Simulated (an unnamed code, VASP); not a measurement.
La2O: VASP beside the unnamed code

```
La O
1.0
     4.26255    0.00000    0.00000
     0.00000    4.26255    0.00000
     0.00000    0.00000    9.48564
La O
4 2
Direct
  0.50000 0.00000 0.88247
  0.00000 0.50000 0.11753
  0.50000 0.00000 0.42659
  0.00000 0.50000 0.57341
  0.50000 0.50000 0.00000
  0.00000 0.00000 0.00000
```

Alike in both runs: functional PBE; k mesh 8 × 8 × 4; occupations gaussian, width 0.1 eV; no spin polarisation.

The unnamed code relaxed the structure, and its values are those at the end. VASP's run is a single point on that final structure, the one shown.

```csv
,VASP,unnamed code
version,VASP 6.6.1,unnamed code
potentials or method,"VASP PAW PBE potentials, release 64 (La, O)","scalar-relativistic, plane waves, PAW"
plane-wave cutoff (eV),520,420
valence electrons in the cell,56,56
```

|  | VASP | unnamed code | unnamed code less VASP |
| --- | --- | --- | --- |
| gap on the k mesh at the Fermi level (eV) | none | none | - |
| pressure (GPa) | -0.1 | 0.0 | +0.09 |

A gap of «none» marks a metal or a gap that the smearing closes.

Neither program's run includes spin-orbit coupling.

Cost of the runs:

|  | VASP | unnamed code |
| --- | --- | --- |
| wall time | not given | 93 s |
| run on | 1 core | 1 thread |
| processor | Intel Xeon 6975P-C (Granite Rapids) | Intel Xeon 6975P-C (Granite Rapids) |
| launch command | `mpirun -np 1 vasp_std > vasp.out` | `dft run input.yaml --threads 1 --pin off --max-ram 2560MiB --backend cpu --events-out ev --progress --plain --runs-dir out` |

Each run was timed once on a shared host, so it is rough. The unnamed code's time covers its whole relaxation, of 7 steps. The unnamed code was a development build. These times show the scale of the cost.
